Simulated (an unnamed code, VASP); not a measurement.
## One calculation of WSe2, two programs

Contents of INCAR:

```
SYSTEM = WSe2
  ALGO = Normal
  DIPOL = 0.5 0.5 0.390
  EDIFF = 1E-6
  ENCUT = 520
  GGA = PE
  IDIPOL = 3
  ISIF = 2
  ISMEAR = 0
  IVDW = 12
  LASPH = .True.
  LCHARG = .False.
  LDIPOL = .True.
  LREAL = .False.
  LWAVE = .False.
  NBANDS = 35
  NELM = 80
  PREC = Accurate
  SIGMA = 0.05
```

KPOINTS

```
k-points
0
Gamma
  9 9 1
  0 0 0
```

POSCAR

```
WSe2
1.0
    3.2854926209      0.0000000000      0.0000000000
   -1.6427463104      2.8453200736      0.0000000000
    0.0000000000      0.0000000000     24.2386466044
Se W
4 2
Direct
    0.3333333333      0.6666666667      0.1856539300
    0.3333333333      0.6666666667      0.3246601772
    0.5000000000      1.0000000000      0.4550304925
    0.5000000000      1.0000000000      0.5940367397
    0.6666666667      0.3333333333      0.2551570536
    0.8333333333      0.6666666667      0.5245336161
```

Input for the unnamed code:

```yaml
crystal:
  lattice:
    - [3.2854926209, 0.0, 0.0]
    - [-1.6427463104, 2.8453200736, 0.0]
    - [0.0, 0.0, 24.2386466044]
  atoms:
    - { symbol: Se, position: [0.3333333333, 0.6666666667, 0.18565393] }
    - { symbol: W, position: [0.6666666667, 0.3333333333, 0.2551570536] }
    - { symbol: Se, position: [0.3333333333, 0.6666666667, 0.3246601772] }
    - { symbol: Se, position: [0.5, 1.0, 0.4550304925] }
    - { symbol: W, position: [0.8333333333, 0.6666666667, 0.5245336161] }
    - { symbol: Se, position: [0.5, 1.0, 0.5940367397] }
basis:
  ecutwfc: 420
kpoints:
  mp_grid: { grid: [9, 9, 1] }
hamiltonian:
  xc: pbe
  pseudopotentials: { kind: paw, paw: { folder: soft_1 } }
  dispersion: d3bj
scf:
  occupations: { method: gaussian, width: 0.05 }
output:
  forces: true
  eigenvalues: true
efield:
  axis: 3
  dipole_correction: true
  ramp_width: 0.04
```

Alike in both runs: task single point; functional PBE; dispersion D3(BJ); k mesh 9 × 9 × 1; occupations gaussian, width 0.05 eV; no spin polarisation.

|  | VASP | unnamed code |
| --- | --- | --- |
| version | VASP 6.6.1 | unnamed code |
| potentials or method | VASP PAW PBE potentials, release 64 (Se, W_sv) | scalar-relativistic, plane waves, PAW |
| plane-wave cutoff (eV) | 520 | 420 |
| valence electrons in the cell | 52 | 92 |

The unnamed code gave:

* gap on the k mesh at the Fermi level (eV): 1.39
* least direct gap on the mesh (eV): 1.63
* rms of the force components (eV/Å): 0.077

**Question.** Estimate VASP's values.

**Answer.** gap on the k mesh at the Fermi level (eV): 1.38; least direct gap on the mesh (eV): 1.63; rms of the force components (eV/Å): 0.066.

VASP's potentials hold 52 valence electrons a cell and the unnamed code's 92, so a difference there can come from the potentials and not from the codes.

Spin-orbit coupling is off throughout.

Cost of the runs:

- unnamed code: 37 s of wall time on 2 threads of an Intel Xeon at 2.5 GHz (Skylake/Cascade Lake), started by `dft run input.yaml --threads 2 --pin off --max-ram 6144MiB --backend cpu --events-out ev --progress --plain --runs-dir out`.

Each run was timed once on a host shared with other jobs, which can slow it. A run may also have computed things that aren't shown. The unnamed code was a development build. These times show the scale of the cost.
